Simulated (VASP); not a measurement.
Wanted: the native input for a VASP 6.6.1 run.

| Quantity | Value |
| --- | --- |
| Task | single point |
| Functional | PBE |
| Potentials or basis | VASP PAW PBE potentials, release 64 (P, Ga_d, As) |
| Cutoff | 500 eV |
| k mesh | 4 × 4 × 4 |
| Occupations | gaussian, width 0.01 eV |
| Spin | no spin polarisation |
| Dipole correction | no |
| Further INCAR settings | ALGO = Normal; EDIFF = 1e-06; NBANDS = 26 |

The structure of Ga2AsP lies in POSCAR:

```
Ga2AsP
1.0
    3.9313280010      0.0000000000      0.0000000000
    0.0000000000      3.9313280010      0.0000000000
    0.0000000000      0.0000000000      5.5531814462
P Ga As
1 2 1
Direct
    0.0000000000      0.0000000000      0.0000000000
    0.0000000000      0.5000000000      0.7585251816
    0.5000000000      0.0000000000      0.2414748184
    0.5000000000      0.5000000000      0.5000000000
```

One way to write it, as run:

INCAR

```
SYSTEM = Ga2AsP
  ALGO = Normal
  EDIFF = 1E-6
  ENCUT = 500
  GGA = PE
  GGA_COMPAT = .False.
  ISIF = 2
  ISMEAR = 0
  LASPH = .True.
  LCHARG = .False.
  LREAL = .False.
  LWAVE = .False.
  NBANDS = 26
  NELM = 120
  PREC = Accurate
  SIGMA = 0.01
```

KPOINTS

```
k-points
0
Gamma
  4 4 4
  0 0 0
```

Potentials or basis: VASP PAW PBE potentials, release 64 (P, Ga_d, As).

Run with:

```sh
$ cat potpaw_PBE.64/P/POTCAR potpaw_PBE.64/Ga_d/POTCAR potpaw_PBE.64/As/POTCAR > POTCAR
$ mpirun -np 1 vasp_std > vasp.out
```

Results of the run:

| Property | Result |
| --- | --- |
| Pressure | 2.8 GPa |
| Largest force | 0.068 eV/Å |
| Band gap on the k mesh | 1.08 eV |

It took 32 s on 1 thread of Intel(R) Xeon(R) Platinum 8259CL CPU @ 2.50GHz (Skylake/Cascade Lake), on a shared host, peak memory 0.2 GiB.
